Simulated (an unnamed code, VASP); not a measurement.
**AlNi in VASP and in the unnamed code**

The input INCAR:

```
PREC = Accurate ; ENCUT = 600
EDIFF = 1E-6 ; ISMEAR = 0
SIGMA = 0.15 ; LREAL = False
LASPH = True ; NELM = 120
ALGO = Normal ; ISIF = 2
LWAVE = False ; LCHARG = False
GGA = PE ; NBANDS = 14
GGA_COMPAT = False
```

Contents of KPOINTS:

```
regular mesh
0
Gamma
  20 20 20
```

Contents of POSCAR:

```
AlNi
1.0
    2.8930835326      0.0000000000      0.0000000000
    0.0000000000      2.8930835326      0.0000000000
    0.0000000000      0.0000000000      2.8930835326
Al Ni
1 1
Direct
    0.0000000000      0.0000000000      0.0000000000
    0.4625820775      0.4625820775      0.4625820775
```

Input for the unnamed code:

```yaml
crystal:
  lattice:
    - [2.8930835326, 0.0, 0.0]
    - [0.0, 2.8930835326, 0.0]
    - [0.0, 0.0, 2.8930835326]
  atoms:
    - { symbol: Al, position: [0.0, 0.0, 0.0] }
    - { symbol: Ni, position: [0.4625820775, 0.4625820775, 0.4625820775] }
basis:
  ecutwfc: 420
kpoints:
  mp_grid: { grid: [20, 20, 20] }
hamiltonian:
  xc: pbe
scf:
  occupations: { method: gaussian, width: 0.15 }
  initial_density: { chi_scale: 0.1 }
output:
  forces: true
  eigenvalues: true
  stress: true
```

Alike in both runs: task single point; functional PBE; k mesh 20 × 20 × 20; occupations gaussian, width 0.15 eV; no spin polarisation.

```csv
,VASP,unnamed code
version,VASP 6.6.1,unnamed code
potentials or method,"VASP PAW PBE potentials, release 64 (Al, Ni)","scalar-relativistic, plane waves, PAW"
plane-wave cutoff (eV),600,420
valence electrons in the cell,13,21
```

VASP gave:

```
gap on the k mesh at the Fermi level (eV)                     : none
pressure (GPa)                                                : 2.3
traceless stress, the component that is largest in VASP (GPa) : 1.68
rms of the force components (eV/Å)                            : 0.666
```

What did the unnamed code give for the same quantities?

gap on the k mesh at the Fermi level (eV): none; pressure (GPa): 2.3; traceless stress, the component that is largest in VASP (GPa): 1.67; rms of the force components (eV/Å): 0.664.

Atom by atom the forces differ by 0.002 eV/Å (rms over components). A gap of «none» marks a metal or a gap that the smearing closes. VASP's potentials hold 13 valence electrons a cell and the unnamed code's 21, so a difference there can come from the potentials and not from the codes.

Cost of the runs:

|  | VASP | unnamed code |
| --- | --- | --- |
| wall time | not given | 7.2 s |
| run on | 1 core | 1 thread |
| processor | virtual AMD Turin | AMD EPYC 9R45 (Zen 5) |
| launch command | `mpirun -np 1 vasp_std > vasp.out` | `dft run input.yaml --threads 1 --pin off --max-ram 2560MiB --backend cpu --events-out ev --progress --plain --runs-dir out` |

Each time is that of a single run on a shared host, so it is rough. A run may also have computed things that aren't shown. The unnamed code was a development build. These times show the scale of the cost.
